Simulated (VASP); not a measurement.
MoS2:

```xyz
3
Lattice="1.5876 0.9166 6.1939 -1.5876 0.9166 6.1939 0.0000 -1.8332 6.1939" Properties=species:S:1:pos:R:3 pbc="T T T"
Mo    0.0000    0.0000    0.0018
S     0.0000    0.0000    4.6416
S     0.0000    0.0000    7.7507
```

Base run:

* Program: VASP 6.6.1
* Functional: LDA
* Potentials or basis: VASP PAW LDA potentials, release 64 (Mo_sv, S)
* Cutoff: 520 eV
* k mesh: 6 × 6 × 6
* Occupations: gaussian, width 0.01 eV
* Spin: no spin polarisation

Its results: band gap on the k mesh 0.89 eV (least direct gap 1.69 eV); pressure -5.1 GPa; largest force 0.298 eV/Å.

Question: The run is repeated on the same cell with these changes: k mesh from 6 × 6 × 6 to 4 × 4 × 4. What comes out?

Answer: Band gap on the k mesh 1.18 eV (least direct gap 2.10 eV); pressure -5.5 GPa; largest force 0.337 eV/Å.

Caveats: some runs use coarse meshes; the cell stands under tension (at least some runs).

A k mesh can miss the band edges.

Of two timed runs behind this (LDA single point; inputs of 3 atoms), the shorter took 21 s of wall time and the longer 40 s, on one MPI rank of Intel Xeon 6975P-C (Granite Rapids). Launch command: `mpirun -np 1 vasp_std > vasp.out`. The hosts were shared with other jobs, which can slow a run.
